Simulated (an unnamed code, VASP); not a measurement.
## BeTe: VASP beside the unnamed code

```xyz
2
Lattice="0.0000 2.7700 2.7700 2.7700 0.0000 2.7700 2.7700 2.7700 0.0000" Properties=species:S:1:pos:R:3 pbc="T T T"
Be    0.0415    0.0415    0.0000
Te    1.3850    1.3850    1.3850
```

Alike in both runs: task single point; functional PBE; k mesh 4 × 4 × 4; no spin polarisation.

|  | VASP | unnamed code |
| --- | --- | --- |
| version | VASP 6.6.1 | unnamed code |
| potentials or method | VASP PAW PBE potentials, release 64 (Be, Te) | plane waves, PAW |
| plane-wave cutoff (eV) | 600 | 420 |
| occupations | gaussian, width 0.01 eV | fixed |
| valence electrons in the cell | 8 | 18 |

|  | VASP | unnamed code | unnamed code less VASP |
| --- | --- | --- | --- |
| rms of the force components (eV/Å) | 0.266 | 0.263 | -0.0032 |

Atom by atom the forces differ by 0.003 eV/Å (rms over components). VASP's potentials hold 8 valence electrons a cell and the unnamed code's 18, so a difference there can come from the potentials and not from the codes.

The k mesh is coarse, so the values compare programs but aren't converged. Spin-orbit coupling is off throughout.
